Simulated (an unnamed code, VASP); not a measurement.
**One calculation of HfBeC2N, two programs**

```xyz
5
Lattice="3.4361 0.0000 0.0000 0.0000 3.4361 0.0000 0.0000 0.0000 3.8374" Properties=species:S:1:pos:R:3 pbc="T T T"
Hf    1.7180    1.7180    1.9187
Be    0.0000    0.0000    0.0000
C     1.7180    0.0000    0.0000
C     0.0000    1.7180    0.0000
N     0.0000    0.0000    1.9187
```

Alike in both runs: functional PBE; k mesh 6 × 6 × 6; occupations gaussian, width 0.1 eV; no spin polarisation.

The unnamed code relaxed the structure, and its values are those at the end. VASP's run is a single point on that final structure, the one shown.

|  | VASP | unnamed code |
| --- | --- | --- |
| version | VASP 6.6.1 | unnamed code |
| potentials or method | VASP PAW PBE potentials, release 64 (Hf_pv, Be, C, N) | scalar-relativistic, plane waves, PAW |
| plane-wave cutoff (eV) | 520 | 420 |
| valence electrons in the cell | 25 | 41 |

|  | VASP | unnamed code | unnamed code less VASP |
| --- | --- | --- | --- |
| gap on the k mesh at the Fermi level (eV) | none | none | - |
| pressure (GPa) | -1.5 | -0.1 | +1.37 |

A gap of «none» marks a metal or a gap that the smearing closes. The functional is the same, so the differences come from potentials, cutoffs and numerics. VASP's potentials hold 25 valence electrons a cell and the unnamed code's 41, so a difference there can come from the potentials and not from the codes.

Neither program's run includes spin-orbit coupling.

Cost of the runs:

- unnamed code: 16 s of wall time on 1 thread of an Intel Xeon Platinum 8488C (Sapphire Rapids), started by `dft run input.yaml --threads 1 --pin off --max-ram 2048MiB --backend cpu --events-out ev --progress --plain --runs-dir out`.

Each time is that of a single run on a host shared with other jobs, which can slow it. The unnamed code's time covers its whole relaxation, of 6 steps. The unnamed code was a development build.
